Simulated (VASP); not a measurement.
# F2 in VASP: relaxation of the atoms with PBE

Aim: the relaxation of the atoms of F2 with PBE.

All numbers are computed with VASP 6.6.1; they aren't measurements. Logs are shortened: lines on timing, memory, paths and dates and some standing lists are left out, and cuts for length are marked.

### Step 1. The cell of the first run

The cell holds a cluster in a box, 2 atoms: a = 9.000 Å, b = 9.200 Å, c = 10.400 Å, α = 90.00°, β = 90.00°, γ = 90.00°.

### Step 2. Relaxation of the atoms, PBE

INCAR reads:

```
PREC = Accurate
ENCUT = 520
EDIFF = 1E-7
ISMEAR = -1
SIGMA = 0.01
LREAL = False
LASPH = True
NELM = 120
ALGO = Normal
ISIF = 2
LWAVE = False
LCHARG = False
GGA = PE
IBRION = 2
NSW = 100
EDIFFG = -0.003
GGA_COMPAT = False
NELMIN = 4
```

KPOINTS reads:

```
regular mesh
0
Gamma
  1 1 1
```

POSCAR reads:

```
F
1.0
    9.0000000000      0.0000000000      0.0000000000
    0.0000000000      9.2000000000      0.0000000000
    0.0000000000      0.0000000000     10.4000000000
F
2
Direct
    0.5000000000      0.5000000000      0.4317307700
    0.5000000000      0.5000000000      0.5682692300
```

Potentials or basis: VASP PAW PBE potentials, release 64 (F).

On the command line:

```console
$ cat potpaw_PBE.64/F/POTCAR > POTCAR
$ mpirun -np 1 vasp_gam > vasp.out
```

OUTCAR:

```text
PREC = Accurate
   ENCUT = 520
   EDIFF = 1E-7
   ISMEAR = -1
   LREAL = False
   LASPH = True
   NELM = 120
   ISIF = 2
   GGA = PE
   IBRION = 2
   NSW = 100
   EDIFFG = -0.003
   NELMIN = 4

 ion  position               nearest neighbor table
   1  0.500  0.500  0.432-   2 1.42
   2  0.500  0.500  0.568-   1 1.42

  LATTYP: Found a simple orthorhombic cell.
 ALAT       =     9.0000000000
 B/A-ratio  =     1.0222222222
 C/A-ratio  =     1.1555555556

  Lattice vectors:

 A1 = (   9.0000000000,   0.0000000000,   0.0000000000)
 A2 = (   0.0000000000,   9.2000000000,   0.0000000000)
 A3 = (   0.0000000000,   0.0000000000,  10.4000000000)

Analysis of symmetry for initial positions (statically):
=====================================================================
 Subroutine PRICEL returns:
 Original cell was already a primitive cell.

 Routine SETGRP: Setting up the symmetry group for a
 simple orthorhombic supercell.

 Subroutine GETGRP returns: Found  8 space group operations
 (whereof  8 operations were pure point group operations)
 out of a pool of  8 trial point group operations.

The static configuration has the point symmetry D_2h.

Analysis of symmetry for dynamics (positions and initial velocities):
=====================================================================
 Subroutine PRICEL returns:
 Original cell was already a primitive cell.

 Routine SETGRP: Setting up the symmetry group for a
 simple orthorhombic supercell.

 Subroutine GETGRP returns: Found  8 space group operations
 (whereof  8 operations were pure point group operations)
 out of a pool of  8 trial point group operations.

The dynamic configuration has the point symmetry D_2h.

 Subroutine INISYM returns: Found  8 space group operations
 (whereof  8 operations are pure point group operations),
 and found     1 'primitive' translations

----------------------------------------------------------------------------------------

                                     Primitive cell

  volume of cell :     861.1200

  direct lattice vectors                    reciprocal lattice vectors
     9.000000000  0.000000000  0.000000000     0.111111111  0.000000000  0.000000000
     0.000000000  9.200000000  0.000000000     0.000000000  0.108695652  0.000000000
     0.000000000  0.000000000 10.400000000     0.000000000  0.000000000  0.096153846
[... 50 lines left out ...]
 SYSTEM =  unknown system
   PREC   = accura    normal or accurate (medium, high low for compatibility)
   ISTART =      0    job   : 0-new  1-cont  2-samecut
   ICHARG =      2    charge: 1-file 2-atom 10-const
   ISPIN  =      1    spin polarized calculation?
   LNONCOLLINEAR =      F non collinear calculations
   LSORBIT =      F    spin-orbit coupling
   LASPH  =      T    aspherical Exc in radial PAW
   ENCUT  =  520.0 eV  38.22 Ry    6.18 a.u.  16.73 17.11 19.34*2*pi/ulx,y,z
   NELM   =    120;   NELMIN=  4; NELMDL= -5     # of ELM steps
   EDIFF  = 0.1E-06   stopping-criterion for ELM
   LREAL  =      F    real-space projection
   EDIFFG = -.3E-02   stopping-criterion for IOM
   NSW    =    100    number of steps for IOM
   IBRION =      2    ionic relax: 0-MD 1-quasi-New 2-CG
   NFREE  =      1    steps in history (QN), initial steepest desc. (CG)
   ISIF   =      2    stress and relaxation
   ISYM   =      2    0-nonsym 1-usesym 2-fastsym
   POTIM  = 0.5000    time-step for ionic-motion
   TEBEG  =    0.0;   TEEND  =   0.0 temperature during run
   PSTRESS=    0.0 pullay stress
   NELECT =      14.0000    total number of electrons
   NUPDOWN=      -1.0000    fix difference up-down
   EMIN   =  10.00;   EMAX   =-10.00  energy-range for DOS
   EFERMI =   0.00;   METHOD = LEGACY
   ISMEAR =    -1;   SIGMA  =   0.01  broadening in eV -4-tet -1-fermi 0-gaus
   EFERMI_NEDOS =   21; number of points for ismear=-14 and -15
   IALGO  =     38    algorithm
   IMIX   =      4    mixing-type and parameters
     AMIX     =   0.40;   BMIX     =  1.00
     AMIX_MAG =   1.60;   BMIX_MAG =  1.00
  volume/ion in A,a.u.               =     430.56      2905.56
  Fermi-wavevector in a.u.,A,eV,Ry     =   0.414728  0.783722  2.340188  0.171999
  Thomas-Fermi vector in A             =   1.373205
   LORBIT       =      0    0 simple, 1 ext, 2 COOP (PROOUT), +10 PAW based schemes
   GGA     = PE    functional components
   LHFCALC =     F    Hartree Fock is set to
   AEXX    =    0.0000 exact exchange contribution
   IVDW    =     0    specifies the selected vdW correction
   LEPSILON=     F    determine dielectric tensor
   LRPA    =     F    only Hartree local field effects (RPA)
 conjugate gradient relaxation of ions
 non-spin polarized calculation
  energy-cutoff  :      520.00
  volume of cell :      861.12
 maximum number of plane-waves:     11603
 NGX is ok and might be reduce to    70

--------------------------------------- Ionic step        1  -------------------------------------------

 number of electron      13.9999998 magnetization

 Free energy of the ion-electron system (eV)
  ---------------------------------------------------
  ext. energy  EPLUGINS =         0.00000000
  ---------------------------------------------------
  free energy    TOTEN  =        -3.61806107 eV

  energy without entropy =       -3.61806107  energy(sigma->0) =       -3.61806107

------------------------ aborting loop because EDIFF is reached ----------------------------------------

  FORCE on cell =-STRESS in cart. coord.  units (eV):
  Direction    XX          YY          ZZ          XY          YZ          ZX
  --------------------------------------------------------------------------------------
  -------------------------------------------------------------------------------------
  Total       -0.1120879     -0.1175495      0.1315679     -0.0000000      0.0000000      0.0000000
  in kB       -0.2085478     -0.2187095      0.2447917     -0.0000000      0.0000000      0.0000000
  external PRESSURE =      -0.0608219 kB  Pullay stress =       0.0000000 kB
[... 59 lines left out ...]
--------------------------------------- Ionic step        3  -------------------------------------------

 number of electron      13.9999998 magnetization

 Free energy of the ion-electron system (eV)
  ---------------------------------------------------
  ext. energy  EPLUGINS =         0.00000000
  ---------------------------------------------------
  free energy    TOTEN  =        -3.61840971 eV

  energy without entropy =       -3.61840971  energy(sigma->0) =       -3.61840971

 E-fermi :  -8.9834     XC(G=0):  -0.6067

 val. band max:       -9.3473603268   @ k =   0.0000   0.0000   0.0000
 cond. band min:      -5.9401485695   @ k =   0.0000   0.0000   0.0000
 fundamental gap:      3.4072117573
 Fermi energy:        -8.9833986418

 k-point     1 :       0.0000    0.0000    0.0000
  band No.  band energies     occupation
      1     -33.7514      2.00000
      2     -27.6369      2.00000
      3     -15.2126      2.00000
      4     -12.6232      2.00000
      5     -12.6231      2.00000
      6      -9.3474      2.00000
      7      -9.3474      2.00000
      8      -5.9401      0.00000
      9      -0.3076      0.00000
     10       1.0927      0.00000
     11       1.1710      0.00000
[... 27 lines left out ...]
  FREE ENERGIE OF THE ION-ELECTRON SYSTEM (eV)
  ---------------------------------------------------
  free  energy   TOTEN  =        -3.6184097065 eV

  energy  without entropy=       -3.6184097065  energy(sigma->0) =       -3.61840971

 reached required accuracy - stopping structural energy minimisation
```

It used 170 s of CPU time on 1 thread of Intel Xeon 8481C, with other jobs on the host.

What came out:

| Property | Result |
| --- | --- |
| Free energy | -3.6184 eV |
| Energy gained by relaxing | 0.2 meV/atom |
| Ionic steps | 3 |

The path:
| step | energy change (eV) | largest force (eV/Å) | pressure (GPa) |
| --- | --- | --- | --- |
| 1 | 0.0000 | 0.1568 | -0.01 |
| 2 | 0.0016 | 0.3581 | -0.05 |
| 3 | -0.0003 | 0.0001 | -0.02 |

Final structure:
```
CELL_PARAMETERS angstrom
9.00000 0.00000 0.00000
0.00000 9.20000 0.00000
0.00000 0.00000 10.40000
ATOMIC_POSITIONS crystal
F 0.50000 0.50000 0.43152
F 0.50000 0.50000 0.56848
```
